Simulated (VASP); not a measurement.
# Te2Mo in VASP: a series of runs, part 2 of 2

VASP 6.6.1.

**3. Single point, r2SCAN**

The input, POSCAR:

```
Te2Mo
1.0
    3.6146750190      0.0000000000      0.0000000000
   -1.8073375095      3.1304003929      0.0000000000
    0.0000000000      0.0000000000     17.3652251674
Te Mo
2 1
Direct
    0.3333333333      0.6666666667      0.8980416846
    0.3333333333      0.6666666667      0.1019583154
    0.0000000000      0.0000000000      0.0000000000
```

The input, INCAR.step1:

```
  ALGO = Normal
  EDIFF = 1E-4
  ENCUT = 520
  GGA = PE
  ISMEAR = 0
  LASPH = True
  LCHARG = False
  LREAL = False
  LWAVE = True
  NBANDS = 20
  NELM = 80
  PREC = Accurate
  SIGMA = 0.02
```

The input, INCAR.step2:

```
  ALGO = Normal
  EDIFF = 1E-6
  ENCUT = 520
  ISIF = 2
  ISMEAR = 0
  ISTART = 1
  LASPH = True
  LCHARG = False
  LMIXTAU = True
  LREAL = False
  LWAVE = False
  METAGGA = R2SCAN
  NBANDS = 20
  NELM = 80
  PREC = Accurate
  SIGMA = 0.02
```

The input, KPOINTS:

```
k-points
0
Gamma
  12 12 2
```

Potentials or basis: VASP PAW PBE potentials, release 64 (Te, Mo_sv).

Command:

```bash
$ cat potpaw_PBE.64/Te/POTCAR potpaw_PBE.64/Mo_sv/POTCAR > POTCAR
$ cp INCAR.step1 INCAR
$ mpirun -np 1 vasp_std > vasp.out
$ cp INCAR.step2 INCAR
$ mpirun -np 1 vasp_std > vasp.out
```

OUTCAR:

```text
EDIFF = 1E-6
   ENCUT = 520
   ISIF = 2
   ISMEAR = 0
   ISTART = 1
   LASPH = True
   LREAL = False
   METAGGA = R2SCAN
   NELM = 80
   PREC = Accurate

 ion  position               nearest neighbor table
   1  0.333  0.667  0.898-   3 2.74   3 2.74   3 2.74   2 3.54
   2  0.333  0.667  0.102-   3 2.74   3 2.74   3 2.74   1 3.54
   3  0.000  0.000  0.000-   1 2.74   2 2.74   1 2.74   2 2.74   1 2.74   2 2.74

  LATTYP: Found a hexagonal cell.
 ALAT       =     3.6146750190
 C/A-ratio  =     4.8040902920

  Lattice vectors:

 A1 = (   3.6146750190,   0.0000000000,   0.0000000000)
 A2 = (  -1.8073375095,   3.1304003929,   0.0000000000)
 A3 = (   0.0000000000,   0.0000000000,  17.3652251674)

Analysis of symmetry for initial positions (statically):
=====================================================================
 Subroutine PRICEL returns:
 Original cell was already a primitive cell.

 Routine SETGRP: Setting up the symmetry group for a
 hexagonal supercell.

 Subroutine GETGRP returns: Found 12 space group operations
 (whereof 12 operations were pure point group operations)
 out of a pool of 24 trial point group operations.

The static configuration has the point symmetry D_3h.

Analysis of symmetry for dynamics (positions and initial velocities):
=====================================================================
 Subroutine PRICEL returns:
 Original cell was already a primitive cell.

 Routine SETGRP: Setting up the symmetry group for a
 hexagonal supercell.

 Subroutine GETGRP returns: Found 12 space group operations
 (whereof 12 operations were pure point group operations)
 out of a pool of 24 trial point group operations.

The dynamic configuration has the point symmetry D_3h.

[... 108 lines left out ...]
   POTIM  = 0.5000    time-step for ionic-motion
   TEBEG  =    0.0;   TEEND  =   0.0 temperature during run
   PSTRESS=    0.0 pullay stress
   NELECT =      26.0000    total number of electrons
   NUPDOWN=      -1.0000    fix difference up-down
   EMIN   =  10.00;   EMAX   =-10.00  energy-range for DOS
   EFERMI =   0.00;   METHOD = LEGACY
   ISMEAR =     0;   SIGMA  =   0.02  broadening in eV -4-tet -1-fermi 0-gaus
   EFERMI_NEDOS =   21; number of points for ismear=-14 and -15
   IALGO  =     38    algorithm
   IMIX   =      4    mixing-type and parameters
     AMIX     =   0.40;   BMIX     =  1.00
     AMIX_MAG =   1.60;   BMIX_MAG =  1.00
  volume/ion in A,a.u.               =      65.50       442.00
  Fermi-wavevector in a.u.,A,eV,Ry     =   0.834224  1.576455  9.468702  0.695930
  Thomas-Fermi vector in A             =   1.947580
   LORBIT       =      0    0 simple, 1 ext, 2 COOP (PROOUT), +10 PAW based schemes
   METAGGA = R2SCAN    functional components
   LHFCALC =     F    Hartree Fock is set to
   AEXX    =    0.0000 exact exchange contribution
   IVDW    =     0    specifies the selected vdW correction
   LEPSILON=     F    determine dielectric tensor
   LRPA    =     F    only Hartree local field effects (RPA)
 non-spin polarized calculation
 Gauss-broadening in eV      SIGMA  =   0.02
  energy-cutoff  :      520.00
  volume of cell :      196.49
 maximum number of plane-waves:      5320
 NGX is ok and might be reduce to    28

 number of electron      26.0000004 magnetization

 Free energy of the ion-electron system (eV)
  ---------------------------------------------------
  ext. energy  EPLUGINS =         0.00000000
  ---------------------------------------------------
  free energy    TOTEN  =       -77.75536806 eV

  energy without entropy =      -77.75536806  energy(sigma->0) =      -77.75536806

 E-fermi :  -0.0203     XC(G=0):  -4.7435

 val. band max:       -0.1801507994   @ k =   0.3333   0.3333   0.0000
 cond. band min:       0.8238958335   @ k =   0.3333   0.3333   0.0000
 fundamental gap:      1.0040466329
 Fermi energy:        -0.0203112991

 k-point     1 :       0.0000    0.0000    0.0000
  band No.  band energies     occupation
      1     -62.8328      2.00000
      2     -36.2210      2.00000
      3     -36.1763      2.00000
      4     -36.1763      2.00000
      5     -13.1176      2.00000
      6     -12.0185      2.00000
[... 541 lines left out ...]
     19       6.2869      0.00000
     20       6.3768      0.00000

 [... further k-points ...]
[... 5 lines left out ...]
  --------------------------------------------------------------------------------------
  -------------------------------------------------------------------------------------
  Total       -1.0480089     -1.0480089      0.0783266      0.0000000      0.0000000      0.0000000
  in kB       -8.5452741     -8.5452741      0.6386609      0.0000000      0.0000000      0.0000000
  external PRESSURE =      -5.4839625 kB  Pullay stress =       0.0000000 kB

 VOLUME and BASIS-vectors are now :
 -----------------------------------------------------------------------------
  energy-cutoff  :      520.00
  volume of cell :      196.49
      direct lattice vectors                 reciprocal lattice vectors
     3.614675019  0.000000000  0.000000000     0.276650043  0.159723977  0.000000000
    -1.807337509  3.130400393  0.000000000     0.000000000  0.319447954  0.000000000
     0.000000000  0.000000000 17.365225167     0.000000000  0.000000000  0.057586354

 POSITION                                       TOTAL-FORCE (eV/Angst)
 -----------------------------------------------------------------------------------
     -0.00000      2.08693     15.59470         0.000000     -0.000000     -0.026274
     -0.00000      2.08693      1.77053         0.000000      0.000000      0.026274
      0.00000      0.00000      0.00000        -0.000000     -0.000000     -0.000000
 -----------------------------------------------------------------------------------
    total drift:                               -0.000000      0.000000     -0.000000

  FREE ENERGIE OF THE ION-ELECTRON SYSTEM (eV)
  ---------------------------------------------------
  free  energy   TOTEN  =       -77.7553680612 eV

  energy  without entropy=      -77.7553680612  energy(sigma->0) =      -77.75536806
```

Run time: 13 min. Hardware: 1 thread of Intel Xeon Platinum 8259CL at 2.50GHz (Skylake/Cascade Lake), shared host; peak memory 0.45 GiB.

What came out:

- Free energy: -77.7554 eV
- Largest force: 0.026 eV/Å
- Band gap on the k mesh: 1.00 eV

Forces on the atoms (eV/Å):
```
Te   0.000  0.000 -0.026
Te   0.000  0.000  0.026
Mo   0.000  0.000  0.000
```

Caveat: there is no dipole correction, which matters where the two faces differ; the PAW data sets were made with another functional, which shifts forces and pressure a little; spin-orbit coupling is left out, which moves the levels of the heavy elements.

**4. Single point, r2SCAN (biaxial strain in the a-b plane: +3.0 %, then relaxed in part)**

The input, POSCAR:

```
Te2Mo
1.0
    3.6680938617      0.0000000000      0.0000000000
   -1.8340469308      3.1766624677      0.0000000000
    0.0000000000      0.0000000000     17.2077512330
Te Mo
2 1
Direct
    0.3333333333      0.6666666667      0.8981318144
    0.3333333333      0.6666666667      0.1018681856
    0.0000000000      0.0000000000      0.0000000000
```

The input, INCAR.step1:

```
SYSTEM = Te2Mo
PREC     = Accurate       ! precision mode
ENCUT    = 520            ! plane-wave cutoff, eV
ISMEAR   = 0              ! smearing method
SIGMA    = 0.02           ! smearing width, eV
LREAL    = .False.        ! projectors in reciprocal space
LASPH    = .True.         ! aspherical terms in the spheres
NELM     = 60             ! most SCF steps
NBANDS   = 20             ! bands
GGA      = PE             ! functional
ALGO     = Normal         ! electronic algorithm
EDIFF    = 1E-4           ! SCF threshold, eV
LWAVE    = .True.         ! write WAVECAR
LCHARG   = .False.        ! write CHGCAR
```

The input, INCAR.step2:

```
SYSTEM = Te2Mo
PREC     = Accurate       ! precision mode
ENCUT    = 520            ! plane-wave cutoff, eV
EDIFF    = 1E-6           ! SCF threshold, eV
ISMEAR   = 0              ! smearing method
SIGMA    = 0.02           ! smearing width, eV
LREAL    = .False.        ! projectors in reciprocal space
LASPH    = .True.         ! aspherical terms in the spheres
NELM     = 60             ! most SCF steps
ALGO     = Normal         ! electronic algorithm
ISIF     = 2              ! what is computed and relaxed
LWAVE    = .False.        ! write WAVECAR
LCHARG   = .True.         ! write CHGCAR
METAGGA  = R2SCAN         ! meta-GGA
LMIXTAU  = .True.       
LELF     = .True.         ! ELF
LVHAR    = .True.       
NBANDS   = 20             ! bands
ISTART   = 1
```

The input, KPOINTS:

```
Automatic mesh
0
Gamma
  12 12 2
  0 0 0
```

Command:

```bash
$ cat potpaw_PBE.64/Te/POTCAR potpaw_PBE.64/Mo_sv/POTCAR > POTCAR
$ cp INCAR.step1 INCAR
$ mpirun -np 1 vasp_std > vasp.out
$ cp INCAR.step2 INCAR
$ mpirun -np 1 vasp_std > vasp.out
```

Run time: 12 min. Hardware: 1 thread of Intel Xeon Platinum 8259CL at 2.50GHz (Skylake/Cascade Lake), shared host; peak memory 0.43 GiB.

The run converged. Its results:

```yaml
Free_energy: -77.7087 eV
Largest_force: 0.027 eV/Å
Band_gap_on_the_k_mesh: 0.90 eV
```

Forces in eV/Å, atoms in the order of the input:
```
Te   0.000  0.000 -0.027
Te   0.000  0.000  0.027
Mo   0.000  0.000  0.000
```

Levels at points of the mesh, in eV from the valence-band top:
```csv
k point,band 11,band 12,band 13,band 14,band 15,band 16
"(0.00, 0.00, 0.00)",-1.11,-1.11,-0.08,2.93,2.93,3.26
"(0.50, 0.00, 0.00)",-1.40,-0.69,-0.60,1.30,1.67,3.51
"(0.00, 0.00, 0.50)",-1.11,-1.11,-0.08,2.93,2.93,3.26
"(0.50, 0.00, 0.50)",-1.40,-0.69,-0.60,1.30,1.67,3.51
```

Caveat: the cell differs from its parent crystal (biaxial strain in the a-b plane: +3.0 %, then relaxed in part); there is no dipole correction, which matters where the two faces differ; the PAW data sets were made with another functional, which shifts forces and pressure a little; spin-orbit coupling is left out, which moves the levels of the heavy elements.

**5. Single point, r2SCAN (biaxial strain in the a-b plane: +3.0 %)**

The input, POSCAR:

```
Te2Mo
1.0
    3.6680938617      0.0000000000      0.0000000000
   -1.8340469308      3.1766624677      0.0000000000
    0.0000000000      0.0000000000     17.2083717897
Te Mo
2 1
Direct
    0.3333333333      0.6666666667      0.8980416846
    0.3333333333      0.6666666667      0.1019583154
    0.0000000000      0.0000000000      0.0000000000
```

The input, INCAR.step1:

```
SYSTEM = Te2Mo
PREC = Accurate ; ENCUT = 520
ISMEAR = 0 ; SIGMA = 0.02
LREAL = .False. ; LASPH = .True.
NELM = 60 ; NBANDS = 20
GGA = PE ; ALGO = Normal
EDIFF = 1E-4 ; LWAVE = .True.
LCHARG = .False.
```

The input, INCAR.step2:

```
SYSTEM = Te2Mo
PREC = Accurate ; ENCUT = 520
EDIFF = 1E-7 ; ISMEAR = 0
SIGMA = 0.02 ; LREAL = .False.
LASPH = .True. ; NELM = 60
ALGO = Normal ; ISIF = 2
LWAVE = .False. ; LCHARG = .False.
METAGGA = R2SCAN ; LMIXTAU = .True.
NBANDS = 20 ; ISTART = 1
```

KPOINTS is that of step 4.

Command:

```bash
$ cat potpaw_PBE.64/Te/POTCAR potpaw_PBE.64/Mo_sv/POTCAR > POTCAR
$ cp INCAR.step1 INCAR
$ mpirun -np 1 vasp_std > vasp.out
$ cp INCAR.step2 INCAR
$ mpirun -np 1 vasp_std > vasp.out
```

Run time: 20 min. Hardware: 1 thread of Intel Xeon Platinum 8259CL at 2.50GHz (Skylake/Cascade Lake), shared host; peak memory 0.44 GiB.

Results (log left out):

```
Free energy            : -77.7088 eV
Largest force          : 0.004 eV/Å
Band gap on the k mesh : 0.90 eV
```

Forces on the atoms (eV/Å):
```
Te   0.000  0.000 -0.004
Te   0.000  0.000  0.004
Mo   0.000  0.000  0.000
```

Levels at points of the mesh, in eV from the valence-band top:
| k point | band 9 | band 10 | band 11 | band 12 | band 13 | band 14 | band 15 | band 16 | band 17 | band 18 |
| --- | --- | --- | --- | --- | --- | --- | --- | --- | --- | --- |
| (0.00, 0.00, 0.00) | -1.95 | -1.33 | -1.11 | -1.11 | -0.09 | 2.92 | 2.92 | 3.25 | 3.25 | 4.87 |
| (0.50, 0.00, 0.00) | -3.38 | -2.47 | -1.40 | -0.69 | -0.60 | 1.30 | 1.67 | 3.50 | 3.77 | 4.34 |
| (0.00, 0.00, 0.50) | -1.95 | -1.33 | -1.11 | -1.11 | -0.09 | 2.92 | 2.92 | 3.25 | 3.25 | 5.06 |
| (0.50, 0.00, 0.50) | -3.38 | -2.47 | -1.40 | -0.69 | -0.60 | 1.30 | 1.67 | 3.50 | 3.77 | 4.34 |

Caveat: the cell differs from its parent crystal (biaxial strain in the a-b plane: +3.0 %); there is no dipole correction, which matters where the two faces differ; the PAW data sets were made with another functional, which shifts forces and pressure a little; spin-orbit coupling is left out, which moves the levels of the heavy elements.

**6. Single point, r2SCAN**

This run uses another cell than the first one, of 26.27 Å³/atom.

The input, POSCAR:

```
Te2Mo
1.0
    3.4876634179      0.0000000000      0.0000000000
   -1.7438317090      3.0204051198      0.0000000000
    0.0000000000      0.0000000000      7.4802679634
Te Mo
2 1
Direct
    0.3333333333      0.6666666667      0.7590442809
    0.3333333333      0.6666666667      0.2409557191
    0.0000000000      0.0000000000      0.0000000000
```

The input, INCAR.step1:

```
SYSTEM = Te2Mo
PREC     = Accurate       ! precision mode
ENCUT    = 520            ! plane-wave cutoff, eV
ISMEAR   = 0              ! smearing method
SIGMA    = 0.02           ! smearing width, eV
LREAL    = .False.        ! projectors in reciprocal space
LASPH    = .True.         ! aspherical terms in the spheres
NELM     = 100            ! most SCF steps
NBANDS   = 20             ! bands
GGA      = PE             ! functional
ALGO     = Normal         ! electronic algorithm
EDIFF    = 1E-4           ! SCF threshold, eV
LWAVE    = .True.         ! write WAVECAR
LCHARG   = .False.        ! write CHGCAR
```

The input, INCAR.step2:

```
SYSTEM = Te2Mo
PREC     = Accurate       ! precision mode
ENCUT    = 520            ! plane-wave cutoff, eV
EDIFF    = 1E-6           ! SCF threshold, eV
ISMEAR   = 0              ! smearing method
SIGMA    = 0.02           ! smearing width, eV
LREAL    = .False.        ! projectors in reciprocal space
LASPH    = .True.         ! aspherical terms in the spheres
NELM     = 100            ! most SCF steps
ALGO     = Normal         ! electronic algorithm
ISIF     = 2              ! what is computed and relaxed
LWAVE    = .False.        ! write WAVECAR
LCHARG   = .False.        ! write CHGCAR
METAGGA  = R2SCAN         ! meta-GGA
LMIXTAU  = .True.       
NBANDS   = 20             ! bands
ISTART   = 1
```

The input, KPOINTS:

```
regular mesh
0
Gamma
  12 12 4
  0 0 0
```

Potentials or basis: VASP PAW PBE potentials, release 64 (Te, Mo_sv).

Command:

```bash
$ cat potpaw_PBE.64/Te/POTCAR potpaw_PBE.64/Mo_sv/POTCAR > POTCAR
$ cp INCAR.step1 INCAR
$ mpirun -np 1 vasp_std > vasp.out
$ cp INCAR.step2 INCAR
$ mpirun -np 1 vasp_std > vasp.out
```

Wall time 3.4 min (1 thread of Intel Xeon Platinum 8488C (Sapphire Rapids), shared host); peak memory 0.26 GiB.

Results (log left out):

```yaml
Free_energy: -77.6885 eV
Pressure: 4.1 GPa
Largest_force: 0.034 eV/Å
Band_gap_on_the_k_mesh: 1.04 eV (least direct gap 1.26 eV)
```

Forces on the atoms (eV/Å):
```
Te   0.000  0.000 -0.034
Te   0.000  0.000  0.034
Mo   0.000  0.000  0.000
```

Stress tensor (GPa, compression positive):
```
4.04 0.00 0.00
0.00 4.04 0.00
0.00 0.00 4.21
```

Levels at points of the mesh, in eV from the valence-band top:
```
           k point  band 9  band 10  band 11  band 12  band 13  band 14  band 15  band 16  band 17  band 18
(0.00, 0.00, 0.00)   -1.83    -1.03    -1.00    -0.98    -0.98     3.42     3.42     3.56     3.56     6.01
(0.50, 0.00, 0.00)   -4.01    -2.53    -1.40    -1.12    -0.43     1.56     1.71     3.67     4.07     4.17
(0.00, 0.00, 0.50)   -1.81    -1.81    -1.00    -1.00    -0.15     3.26     3.26     3.75     3.75     7.00
(0.50, 0.00, 0.50)   -3.38    -2.57    -2.50    -0.63    -0.31     1.58     2.03     3.03     3.75     4.97
```

Caveat: the cell stands under pressure; the PAW data sets were made with another functional, which shifts forces and pressure a little; spin-orbit coupling is left out, which moves the levels of the heavy elements.

**7. Single point, r2SCAN**

This run uses another cell than the first one.

The input, POSCAR:

```
Te2Mo
1.0
    3.5612561747      0.0000000000      0.0000000000
   -1.7806280873      3.0841383167      0.0000000000
    0.0000000000      0.0000000000     17.5238001759
Te Mo
2 1
Direct
    0.3333333333      0.6666666667      0.8979077079
    0.3333333333      0.6666666667      0.1020922921
    0.0000000000      0.0000000000      0.0000000000
```

The input, INCAR.step1:

```
PREC = Accurate
ENCUT = 520
ISMEAR = 0
SIGMA = 0.02
LREAL = False
LASPH = True
NELM = 80
NBANDS = 20
GGA = PE
ALGO = Normal
EDIFF = 1E-4
LWAVE = True
LCHARG = False
```

The input, INCAR.step2:

```
PREC = Accurate
ENCUT = 520
EDIFF = 1E-6
ISMEAR = 0
SIGMA = 0.02
LREAL = False
LASPH = True
NELM = 80
ALGO = Normal
ISIF = 2
LWAVE = False
LCHARG = False
METAGGA = R2SCAN
LMIXTAU = True
NBANDS = 20
ISTART = 1
```

The input, KPOINTS:

```
Automatic mesh
0
Gamma
  12 12 2
```

Command:

```bash
$ cat potpaw_PBE.64/Te/POTCAR potpaw_PBE.64/Mo_sv/POTCAR > POTCAR
$ cp INCAR.step1 INCAR
$ mpirun -np 1 vasp_std > vasp.out
$ cp INCAR.step2 INCAR
$ mpirun -np 1 vasp_std > vasp.out
```

It took 7.9 min on 1 thread of Intel Xeon Platinum 8488C (Sapphire Rapids), shared host; peak memory 0.45 GiB.

It converged, with:

```
Free energy            : -77.7711 eV
Largest force          : 0.027 eV/Å
Band gap on the k mesh : 1.12 eV
```

Forces on the atoms (eV/Å):
```
Te   0.000  0.000 -0.027
Te   0.000  0.000  0.027
Mo   0.000  0.000  0.000
```

Levels at points of the mesh, in eV from the valence-band top:
| k point | band 11 | band 12 | band 13 | band 14 | band 15 | band 16 |
| --- | --- | --- | --- | --- | --- | --- |
| (0.00, 0.00, 0.00) | -1.02 | -1.02 | -0.40 | 3.17 | 3.17 | 3.48 |
| (0.50, 0.00, 0.00) | -1.70 | -0.75 | -0.47 | 1.46 | 1.85 | 3.55 |
| (0.00, 0.00, 0.50) | -1.02 | -1.02 | -0.40 | 3.17 | 3.17 | 3.48 |
| (0.50, 0.00, 0.50) | -1.70 | -0.75 | -0.47 | 1.46 | 1.85 | 3.55 |

Caveat: there is no dipole correction, which matters where the two faces differ; the PAW data sets were made with another functional, which shifts forces and pressure a little; spin-orbit coupling is left out, which moves the levels of the heavy elements.

**8. Overview**

| cell | k mesh | gap on the mesh (eV) | largest force (eV/Å) |
| --- | --- | --- | --- |
| a = 3.615, b = 3.615, c = 17.366 Å, angles 90.0, 90.0, 120.0°, 3 atoms, atomic positions A | 12 × 12 × 2 | 1.01 | 0.01 |
| a = 3.615, b = 3.615, c = 17.365 Å, angles 90.0, 90.0, 120.0°, 3 atoms, atomic positions B | 12 × 12 × 2 | 1.00 | 0.03 |
| a = 3.668, b = 3.668, c = 17.208 Å, angles 90.0, 90.0, 120.0°, 3 atoms, atomic positions C | 12 × 12 × 2 | 0.90 | 0.03 |
| a = 3.668, b = 3.668, c = 17.208 Å, angles 90.0, 90.0, 120.0°, 3 atoms, atomic positions B | 12 × 12 × 2 | 0.90 | - |
| a = 3.488, b = 3.488, c = 7.480 Å, angles 90.0, 90.0, 120.0°, 3 atoms, atomic positions D | 12 × 12 × 4 | 1.04 | 0.03 |
| a = 3.561, b = 3.561, c = 17.524 Å, angles 90.0, 90.0, 120.0°, 3 atoms, atomic positions A | 12 × 12 × 2 | 1.12 | 0.03 |

Alike in all rows: task single point; level r2SCAN; potentials or basis VASP PAW PBE potentials, release 64 (Te, Mo_sv); no spin polarisation; cutoff (eV) 520; smearing gaussian 0.02 eV.

Caveats: the PAW data sets were made with another functional, which shifts forces and pressure a little; spin-orbit coupling is left out, which moves the levels of the heavy elements; there is no dipole correction, which matters where the two faces differ (at least some runs); the cell stands under pressure (at least some runs).

Absolute energies hang on the potentials; compare differences alone.
